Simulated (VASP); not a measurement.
A run of VASP 6.6.1 is set up as follows.

File INCAR:

```
SYSTEM = Ta2S
  PREC = Accurate
  ENCUT = 500
  EDIFF = 1E-6
  ISMEAR = -1
  SIGMA = 0.05
  LREAL = .False.
  LASPH = .True.
  NELM = 120
  ALGO = Normal
  ISIF = 2
  LWAVE = .False.
  LCHARG = .False.
  GGA = PE
  IVDW = 13
  NBANDS = 21
  GGA_COMPAT = .False.
```

Contents of KPOINTS:

```
regular mesh
0
Gamma
  9 9 4
  0 0 0
```

File POSCAR:

```
Ta2S
1.0
    2.7790742839      0.0000000000      0.0000000000
    0.0000000000      2.7790742839      0.0000000000
    0.0000000000      0.0000000000      7.5161214234
Ta S
2 1
Direct
    0.5000000000      0.5000000000      0.1857738776
    0.5000000000      0.5000000000      0.8142261224
    0.5000000000      0.5000000000      0.5000000000
```

Potentials or basis: VASP PAW PBE potentials, release 64 (Ta_pv, S).

The run is started by

```bash
$ cat potpaw_PBE.64/Ta_pv/POTCAR potpaw_PBE.64/S/POTCAR > POTCAR
$ mpirun -np 1 vasp_std > vasp.out
```

What does it give for the largest force?

0.009 eV/Å.

Predict the band gap on the k mesh.

zero (bands 14 and 15 overlap by 1.78 eV).

Estimate the dispersion energy per atom.

-0.318 eV.

Predict the pressure.

0.1 GPa.

Forces in eV/Å, atoms in the order of the input:
```
Ta   0.000  0.000 -0.009
Ta   0.000  0.000  0.009
S    0.000  0.000  0.000
```

Caveat: spin-orbit coupling is left out, which moves the levels of the heavy elements.

The PBE+D4 single point behind this (3 atoms in its input) took 44 s (wall time) on one MPI rank of Intel Xeon (Emerald Rapids). The host was shared, so the time is rough.
